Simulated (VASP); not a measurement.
# Cd15S16 (a cell with a defect): single point with PBE

Cd15S16 (a cell with a defect):

```
CELL_PARAMETERS angstrom
8.32778 0.00000 0.00000
-4.16389 7.21207 0.00000
0.00000 0.00000 13.53501
ATOMIC_POSITIONS crystal
Cd 0.32104 0.14739 0.25464
Cd 0.17030 0.33418 0.00408
Cd 0.32960 0.15740 0.75882
Cd 0.46267 0.39936 0.51368
Cd 0.32924 0.64810 0.27678
Cd 0.15556 0.81376 0.00868
Cd 0.33008 0.65085 0.74018
Cd 0.13122 0.82367 0.50053
Cd 0.82546 0.17179 0.27252
Cd 0.67340 0.33669 0.00172
Cd 0.84853 0.19692 0.72722
Cd 0.81280 0.66461 0.25779
Cd 0.66401 0.85112 0.00083
Cd 0.81404 0.66448 0.74880
Cd 0.66676 0.89951 0.49032
S 0.40243 0.10177 0.42447
S 0.17080 0.32477 0.18873
S 0.33003 0.15096 0.94514
S 0.18936 0.32562 0.66840
S 0.34228 0.63490 0.46205
S 0.14861 0.80091 0.19412
S 0.33135 0.66387 0.93002
S 0.15115 0.81650 0.68788
S 0.91624 0.20234 0.44361
S 0.66420 0.33320 0.18569
S 0.84519 0.18518 0.92030
S 0.64512 0.34261 0.67271
S 0.79612 0.67568 0.44183
S 0.65383 0.84299 0.18673
S 0.82364 0.67347 0.93714
S 0.66766 0.85420 0.68374
```

```json
{
 "Program": "VASP 6.6.1",
 "Task": "single point",
 "Functional": "PBE",
 "Potentials or basis": "VASP PAW PBE potentials, release 64 (Cd, S)",
 "Cutoff": "400 eV",
 "k mesh": "1 × 1 × 1",
 "Occupations": "fermi-dirac, width 0.01 eV",
 "Spin": "no spin polarisation"
}
```

- Largest force: 0.065 eV/Å

Forces in eV/Å, atoms in the order of the input:
```
Cd   0.002 -0.007 -0.002
Cd  -0.001 -0.001 -0.006
Cd   0.003 -0.008  0.002
Cd   0.002 -0.021  0.002
Cd   0.000  0.003 -0.014
Cd  -0.001 -0.005 -0.006
Cd  -0.001 -0.006  0.004
Cd   0.004 -0.008 -0.002
Cd   0.003 -0.003 -0.015
Cd   0.001  0.003 -0.013
Cd  -0.009  0.023 -0.006
Cd  -0.008 -0.002 -0.004
Cd  -0.005  0.009 -0.006
Cd  -0.003 -0.001  0.004
Cd  -0.002  0.023  0.006
S    0.044  0.003  0.008
S   -0.025  0.005  0.006
S   -0.002 -0.005  0.005
S   -0.013 -0.002 -0.035
S   -0.031 -0.015  0.018
S    0.014 -0.006  0.013
S   -0.006  0.001 -0.005
S    0.002  0.004  0.014
S    0.023  0.050  0.035
S    0.007 -0.004  0.008
S    0.008 -0.005 -0.005
S    0.024 -0.006 -0.020
S   -0.026 -0.022  0.017
S   -0.009  0.004  0.006
S    0.006  0.006  0.000
S    0.001 -0.006 -0.009
```

Levels at points of the mesh, in eV from the Fermi level:
| k point | band 135 | band 136 | band 137 | band 138 | band 139 | band 140 | band 141 | band 142 | band 143 | band 144 |
| --- | --- | --- | --- | --- | --- | --- | --- | --- | --- | --- |
| (0.00, 0.00, 0.00) | -1.06 | -0.96 | -0.84 | -0.64 | -0.13 | 0.13 | 1.57 | 1.81 | 1.84 | 2.07 |

Wall time 95 s on 1 thread of Intel Xeon 8481C (shared host), peak memory 0.54 GiB.

Caveat: the k points lie up to 0.87 Å⁻¹ apart, too coarse for converged energies, forces and pressures; the cell carries a net charge on a neutralising background, which shifts energy and pressure; the cell is charged against a uniform background, so pressure and absolute levels hang on convention.
